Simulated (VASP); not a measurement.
Write the native input for VASP 6.6.1 that does the following.

* Task: single point
* Functional: LDA
* Potentials or basis: VASP PAW LDA potentials, release 64 (Ba_sv, Sr_sv)
* Cutoff: 500 eV
* k mesh: 4 × 4 × 4
* Occupations: methfessel-paxton, width 0.1 eV
* Spin: no spin polarisation
* Dipole correction: no
* Further INCAR settings: ALGO = Normal; EDIFF = 1e-06; NBANDS = 28

The structure of BaSr3 lies in POSCAR:

```
BaSr3
1.0
    5.8968133292      0.0000000000      0.0000000000
    0.0000000000      5.8968133292      0.0000000000
    0.0000000000      0.0000000000      5.8968133292
Ba Sr
1 3
Direct
    0.0000000000      0.0000000000      0.0000000000
    0.0000000000      0.5000000000      0.5000000000
    0.5000000000      0.0000000000      0.5000000000
    0.5000000000      0.5000000000      0.0000000000
```

The input as run:

INCAR

```
  PREC = Accurate
  ENCUT = 500
  EDIFF = 1E-6
  ISMEAR = 1
  SIGMA = 0.1
  LREAL = F
  LASPH = T
  NELM = 120
  ALGO = Normal
  ISIF = 2
  LWAVE = F
  LCHARG = F
  GGA = CA
  NBANDS = 28
  GGA_COMPAT = F
```

KPOINTS

```
regular mesh
0
Gamma
  4 4 4
```

Potentials or basis: VASP PAW LDA potentials, release 64 (Ba_sv, Sr_sv).

Run with:

```bash
$ cat potpaw_LDA.64/Ba_sv/POTCAR potpaw_LDA.64/Sr_sv/POTCAR > POTCAR
$ mpirun -np 1 vasp_std > vasp.out
```

Results of the run:

```yaml
Pressure: -0.2 GPa
Band_gap_on_the_k_mesh: zero (bands 20 and 21 overlap by 0.14 eV)
```

Caveat: spin-orbit coupling is left out, which moves the levels of the heavy elements.

It took 38 s on 1 thread of Intel Xeon 8481C (shared host), peak memory 0.27 GiB.
